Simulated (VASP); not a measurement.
The system is InS3.

```
CELL_PARAMETERS angstrom
5.77358 0.00000 0.00000
-2.88679 5.00007 0.00000
0.00000 0.00000 5.85728
ATOMIC_POSITIONS crystal
In 0.33333 0.66667 0.25000
In 0.66667 0.33333 0.75000
S 0.88750 0.24268 0.25000
S 0.64481 0.88750 0.75000
S 0.75732 0.64481 0.25000
S 0.11250 0.75732 0.75000
S 0.35519 0.11250 0.25000
S 0.24268 0.35519 0.75000
```

```yaml
Program: VASP 6.6.1
Task: relaxation of cell and atoms
Functional: PBE
Potentials_or_basis: VASP PAW PBE potentials, release 64 (In_d, S)
Cutoff: 500 eV
k_mesh: 6 × 6 × 6
Occupations: gaussian, width 0.1 eV
Spin: no spin polarisation
```

At the start: pressure -1.0 GPa; volume 21.14 Å³/atom.

Problem. How do energy, volume and symmetry change on relaxing?

Solution. Over 16 steps the energy falls by 10.8 meV/atom and the volume is 21.26 Å³/atom (+0.6 %); space group P6_3/m (No. 176, to 0.1 Å) before and after.

The path:
```tsv
step	energy change (eV)	largest force (eV/Å)	pressure (GPa)	volume (Å³)
1	0.0000	0.1554	-0.99	169.09
2	-0.0369	0.2279	0.79	165.88
3	-0.0369	0.2316	0.85	165.78
4	-0.0627	0.1504	0.56	167.00
5	-0.0813	0.0583	0.04	170.00
6	-0.0822	0.0407	0.11	169.49
7	-0.0822	0.0394	0.12	169.42
8	-0.0827	0.0279	-0.10	169.93
9	-0.0827	0.0274	-0.11	169.95
10	-0.0833	0.0239	-0.10	169.96
11	-0.0845	0.0216	-0.05	169.97
12	-0.0849	0.0502	0.07	170.00
13	-0.0851	0.0373	0.02	169.99
14	-0.0856	0.0247	-0.03	170.12
15	-0.0861	0.0099	-0.12	170.37
16	-0.0863	0.0079	0.04	170.06
```

Final structure:
```xyz
8
Lattice="5.6441 0.0000 0.0000 -2.8221 4.8879 0.0000 0.0000 0.0000 6.1644" Properties=species:S:1:pos:R:3 pbc="T T T"
In    0.0000    3.2586    1.5411
In    2.8221    1.6293    4.6233
S     4.3150    1.1373    1.5411
S     1.1726    4.3056    4.6233
S     2.5016    3.1683    1.5411
S    -1.4930    3.7506    4.6233
S     1.6495    0.5824    1.5411
S     0.3204    1.7197    4.6233
```

The PBE cell relaxation behind this (8 atoms in its input) took 34 min of wall time on one MPI rank of virtual AMD Turin. Launch command: `mpirun -np 1 vasp_std > vasp.out`. The host was shared with other jobs, which can slow a run.
